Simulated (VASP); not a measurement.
Runs of VASP 6.6.1 on Cr. The structure is that of space group Pm-3m (No. 221), or close to it. The cells are those of the table. 

```csv
task,cell,k mesh,cutoff (eV),gap on the mesh (eV),pressure (GPa),relaxed volume (Å³/atom)
single point,"a = 2.315 Å, 1 atom",8 × 8 × 8,520,none,0.0,-
relaxation of cell and atoms,"relaxed from a = 2.393 Å, 1 atom",8 × 8 × 8,600,none,0.0,12.39
single point,"a = 2.308 Å, 1 atom",24 × 24 × 24,520,none,-0.1,-
relaxation of cell and atoms,"relaxed from a = 2.315 Å, 1 atom",24 × 24 × 24,600,none,0.0,(a)
```

Alike in all rows: level PBEsol; potentials or basis VASP PAW PBE potentials, release 64 (Cr_pv); no spin polarisation; smearing gaussian 0.1 eV.

Problem. Estimate the missing entries.

Solution. (a) 12.28.

Caveats: the PAW data sets were made with another functional, which shifts forces and pressure a little; the run has no spin polarisation.

A gap of «none» marks levels without a gap at the run's occupations.

Wall time of the runs: PBEsol single point (2 runs), 3.8 to 25 s each; PBEsol cell relaxation (2 runs), 9.3 to 46 s each. They ran on one MPI rank of Intel Xeon Platinum 8559C (Emerald Rapids). The times give a sense of scale, and aren't a controlled comparison. The hosts were shared with other jobs.
